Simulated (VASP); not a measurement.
# MgAu in VASP: further runs

The runs below take MgAu through single point, with PBE.

All numbers are computed with VASP 6.6.1; they aren't measurements. Logs are shortened: lines on timing, memory, paths and dates and some standing lists are left out, and cuts for length are marked.

## 1. The cell of the first run

The cell holds a sheet with vacuum, 2 atoms: a = 3.274 Å, b = 3.274 Å, c = 16.000 Å, α = 90.00°, β = 90.00°, γ = 90.00°.

## 2. Single point, PBE

File INCAR:

```
PREC = Accurate
ENCUT = 520
EDIFF = 1E-6
ISMEAR = 0
SIGMA = 0.1
LREAL = False
LASPH = True
NELM = 120
ALGO = Normal
ISIF = 2
LWAVE = False
LCHARG = False
LDIPOL = True
IDIPOL = 3
DIPOL = 0.5 0.5 0.500
GGA = PE
NBANDS = 14
GGA_COMPAT = False
NELMDL = -8
```

File KPOINTS:

```
Automatic mesh
0
Gamma
  6 6 1
```

File POSCAR:

```
MgAu
1.0
    3.2735390000      0.0000000000      0.0000000000
    0.0000000000      3.2735390000      0.0000000000
    0.0000000000      0.0000000000     16.0000000000
Mg Au
1 1
Direct
    0.5000000000      0.5000000000      0.5511490500
    0.0000000000      0.0000000000      0.4488509500
```

Potentials or basis: VASP PAW PBE potentials, release 64 (Mg, Au).

Command:

```console
cat potpaw_PBE.64/Mg/POTCAR potpaw_PBE.64/Au/POTCAR > POTCAR
mpirun -np 1 vasp_std > vasp.out
```

OUTCAR:

```text
PREC = Accurate
   ENCUT = 520
   EDIFF = 1E-6
   ISMEAR = 0
   LREAL = False
   LASPH = True
   NELM = 120
   ISIF = 2
   GGA = PE
   NELMDL = -8

 ion  position               nearest neighbor table
   1  0.500  0.500  0.551-   2 2.83   2 2.83   2 2.83   2 2.83
   2  0.000  0.000  0.449-   1 2.83   1 2.83   1 2.83   1 2.83

  LATTYP: Found a simple tetragonal cell.
 ALAT       =     3.2735390000
 C/A-ratio  =     4.8876766093

  Lattice vectors:

 A1 = (   3.2735390000,   0.0000000000,   0.0000000000)
 A2 = (   0.0000000000,   3.2735390000,   0.0000000000)
 A3 = (   0.0000000000,   0.0000000000,  16.0000000000)

Analysis of symmetry for initial positions (statically):
=====================================================================
 Subroutine PRICEL returns:
 Original cell was already a primitive cell.

 Routine SETGRP: Setting up the symmetry group for a
 simple tetragonal supercell.

 Subroutine GETGRP returns: Found  8 space group operations
 (whereof  8 operations were pure point group operations)
 out of a pool of 16 trial point group operations.

The static configuration has the point symmetry C_4v.

Analysis of symmetry for dynamics (positions and initial velocities):
=====================================================================
 Subroutine PRICEL returns:
 Original cell was already a primitive cell.

 Routine SETGRP: Setting up the symmetry group for a
 simple tetragonal supercell.

 Subroutine GETGRP returns: Found  8 space group operations
 (whereof  8 operations were pure point group operations)
 out of a pool of 16 trial point group operations.

The dynamic configuration has the point symmetry C_4v.

 Subroutine INISYM returns: Found  8 space group operations
 (whereof  8 operations are pure point group operations),
 and found     1 'primitive' translations

----------------------------------------------------------------------------------------

                                     Primitive cell

  volume of cell :     171.4569

  direct lattice vectors                    reciprocal lattice vectors
     3.273539000  0.000000000  0.000000000     0.305479788  0.000000000  0.000000000
     0.000000000  3.273539000  0.000000000     0.000000000  0.305479788  0.000000000
     0.000000000  0.000000000 16.000000000     0.000000000  0.000000000  0.062500000

  length of vectors
     3.273539000  3.273539000 16.000000000     0.305479788  0.305479788  0.062500000

  position of ions in fractional coordinates (direct lattice)
     0.500000000  0.500000000  0.551149050
     0.000000000  0.000000000  0.448850950

  ion indices of the primitive-cell ions
   primitive index   ion index
[... 77 lines left out ...]
   IMIX   =      4    mixing-type and parameters
     AMIX     =   0.40;   BMIX     =  1.00
     AMIX_MAG =   1.60;   BMIX_MAG =  1.00
  volume/ion in A,a.u.               =      85.73       578.52
  Fermi-wavevector in a.u.,A,eV,Ry     =   0.692901  1.309392  6.532310  0.480111
  Thomas-Fermi vector in A             =   1.774963
   LORBIT       =      0    0 simple, 1 ext, 2 COOP (PROOUT), +10 PAW based schemes
   GGA     = PE    functional components
   LHFCALC =     F    Hartree Fock is set to
   AEXX    =    0.0000 exact exchange contribution
   IVDW    =     0    specifies the selected vdW correction
   LEPSILON=     F    determine dielectric tensor
   LRPA    =     F    only Hartree local field effects (RPA)
 non-spin polarized calculation
 Gauss-broadening in eV      SIGMA  =   0.10
  energy-cutoff  :      520.00
  volume of cell :      171.46
 maximum number of plane-waves:      4672
   NGX = 13   NGY = 13   NGZ = 59

 number of electron      12.9999997 magnetization

 dipolmoment           0.000000      0.000000     -0.066715 electrons x Angstroem

 Free energy of the ion-electron system (eV)
  ---------------------------------------------------
  ext. energy  EPLUGINS =         0.00000000
  ---------------------------------------------------
  free energy    TOTEN  =        -4.44466666 eV

  energy without entropy =       -4.44396225  energy(sigma->0) =       -4.44431446

 E-fermi :  -1.9346     XC(G=0):  -3.5196

 val. band max:       -2.1054390279   @ k =   0.3333   0.0000   0.0000
 cond. band min:      -1.7466032755   @ k =   0.3333   0.1667   0.0000
 fundamental gap:      0.3588357525
 Fermi energy:        -1.9345991226

 k-point     1 :       0.0000    0.0000    0.0000
  band No.  band energies     occupation
      1      -8.3712      2.00000
      2      -6.3687      2.00000
      3      -6.0847      2.00000
      4      -5.1239      2.00000
      5      -5.1239      2.00000
      6      -4.7415      2.00000
      7      -3.5034      2.00000
      8      -0.4044      0.00000
      9       1.7398      0.00000
     10       2.5946      0.00000
     11       4.2655      0.00000
     12       4.9192      0.00000
     13       6.1294      0.00000
     14       6.1294      0.00000
[... 139 lines left out ...]
      1      -6.5505      2.00000
      2      -5.9681      2.00000
      3      -5.9681      2.00000
      4      -5.1960      2.00000
      5      -4.1523      2.00000
      6      -0.6439      0.00000
      7      -0.4466      0.00000
      8      -0.4466      0.00000
      9       1.7177      0.00000
     10       3.1670      0.00000
     11       3.1670      0.00000
     12       3.2374      0.00000
     13       5.1408      0.00000
     14       6.7727      0.00000

------------------------ aborting loop because EDIFF is reached ----------------------------------------

 vacuum level on the upper side and lower side of the slab       (xc-potential included)        -0.661         0.468

  FORCE on cell =-STRESS in cart. coord.  units (eV):
  Direction    XX          YY          ZZ          XY          YZ          ZX
  --------------------------------------------------------------------------------------
  -------------------------------------------------------------------------------------
  Total       -1.7465457     -1.7465457     -1.4368557      0.0000000     -0.0000000     -0.0000000
  in kB      -16.3205777    -16.3205777    -13.4266823      0.0000000     -0.0000000     -0.0000000
  external PRESSURE =     -15.3559459 kB  Pullay stress =       0.0000000 kB

 VOLUME and BASIS-vectors are now :
 -----------------------------------------------------------------------------
  energy-cutoff  :      520.00
  volume of cell :      171.46
      direct lattice vectors                 reciprocal lattice vectors
     3.273539000  0.000000000  0.000000000     0.305479788  0.000000000  0.000000000
     0.000000000  3.273539000  0.000000000     0.000000000  0.305479788  0.000000000
     0.000000000  0.000000000 16.000000000     0.000000000  0.000000000  0.062500000

 POSITION                                       TOTAL-FORCE (eV/Angst)
 -----------------------------------------------------------------------------------
      1.63677      1.63677      8.81838         0.000000      0.000000     -0.870572
      0.00000      0.00000      7.18162         0.000000      0.000000      0.870572
 -----------------------------------------------------------------------------------
    total drift:                                0.000000      0.000000      0.000461

  FREE ENERGIE OF THE ION-ELECTRON SYSTEM (eV)
  ---------------------------------------------------
  free  energy   TOTEN  =        -4.4446666648 eV

  energy  without entropy=       -4.4439622465  energy(sigma->0) =       -4.44431446

 vacuum level on the upper side and lower side of the slab         1.607         2.793
```

OSZICAR:

```text
N       E                     dE             d eps       ncg     rms          rms(c)
DAV:   1     0.680238748130E+02    0.68024E+02   -0.39587E+03   280   0.632E+02
DAV:   2    -0.111990074616E+01   -0.69144E+02   -0.58461E+02   388   0.118E+02
DAV:   3    -0.484396231884E+01   -0.37241E+01   -0.36767E+01   334   0.314E+01
[... 15 lines left out ...]
DAV:  19    -0.444465738841E+01   -0.99538E-05   -0.22617E-07   308   0.201E-03    0.495E-04
DAV:  20    -0.444466445169E+01   -0.70633E-05   -0.15244E-07   254   0.132E-03    0.350E-04
DAV:  21    -0.444466554128E+01   -0.10896E-05   -0.15822E-08   260   0.465E-04    0.178E-04
DAV:  22    -0.444466662119E+01   -0.10799E-05   -0.32281E-08   248   0.476E-04    0.881E-05
DAV:  23    -0.444466666482E+01   -0.43629E-07   -0.11128E-09   242   0.165E-04
   1 F= -.44446667E+01 E0= -.44443145E+01  d E =-.704418E-03
```

Wall time 44 s (1 thread of Intel Xeon (Emerald Rapids), shared host); peak memory 0.25 GiB.

What came out:

```yaml
Free_energy: -4.4447 eV
Largest_force: 0.871 eV/Å
Band_gap_on_the_k_mesh: zero (an odd number of electrons rules out a gap without spin polarisation)
```

Forces in eV/Å, atoms in the order of the input:
```
Mg   0.000  0.000 -0.871
Au   0.000  0.000  0.871
```

Levels at points of the mesh, in eV from the Fermi level:
```csv
k point,band 4,band 5,band 6,band 7,band 8,band 9,band 10,band 11
"(0.00, 0.00, 0.00)",-3.19,-3.19,-2.81,-1.57,1.53,3.67,4.53,6.20
"(0.50, 0.00, 0.00)",-3.41,-3.10,-1.31,-1.15,1.62,1.77,4.95,6.28
"(0.50, 0.50, 0.00)",-3.26,-2.22,1.29,1.49,1.49,3.65,5.10,5.10
```

Caveat: spin-orbit coupling is left out, which moves the levels of the heavy elements.

## 3. Single point, PBE

This run uses another cell than the first one.

File INCAR:

```
PREC = Accurate ; ENCUT = 520
EDIFF = 1E-6 ; ISMEAR = 0
SIGMA = 0.1 ; LREAL = False
LASPH = True ; NELM = 120
ALGO = Normal ; ISIF = 2
LWAVE = False ; LCHARG = True
LDIPOL = True ; IDIPOL = 3
DIPOL = 0.5 0.5 0.295 ; GGA = PE
LELF = True ; LVHAR = True
LVACPOTAV = True ; NBANDS = 14
GGA_COMPAT = False ; NELMDL = -8
```

File KPOINTS:

```
regular mesh
0
Gamma
  6 6 1
```

File POSCAR:

```
MgAu
1.0
    3.1854008620      0.0000000000      0.0000000000
    0.0000000000      3.1854008620      0.0000000000
    0.0000000000      0.0000000000     27.0735392000
Mg Au
1 1
Direct
    0.5000000000      0.5000000000      0.3223413612
    0.0000000000      0.0000000000      0.2686415864
```

Potentials or basis: VASP PAW PBE potentials, release 64 (Mg, Au).

Command:

```console
cat potpaw_PBE.64/Mg/POTCAR potpaw_PBE.64/Au/POTCAR > POTCAR
mpirun -np 1 vasp_std > vasp.out
```

Run time: 95 s. Hardware: 1 thread of Intel Xeon (Emerald Rapids), shared host; peak memory 0.34 GiB.

The run converged. Its results:

```
Free energy            : -4.5862 eV
Largest force          : 0.023 eV/Å
Band gap on the k mesh : zero (an odd number of electrons rules out a gap without spin polarisation)
```

Forces in eV/Å, atoms in the order of the input:
```
Mg   0.000  0.000 -0.023
Au   0.000  0.000  0.023
```

Levels at points of the mesh, in eV from the Fermi level:
```csv
k point,band 5,band 6,band 7,band 8,band 9,band 10
"(0.00, 0.00, 0.00)",-3.72,-3.34,-1.73,1.44,3.44,3.99
"(0.50, 0.00, 0.00)",-3.62,-1.62,-1.55,1.62,1.82,5.07
"(0.50, 0.50, 0.00)",-2.62,1.11,1.19,1.19,4.08,5.29
```

Caveat: spin-orbit coupling is left out, which moves the levels of the heavy elements.

The gap in the log of VASP goes by the Fermi energy; the results here count the filled bands.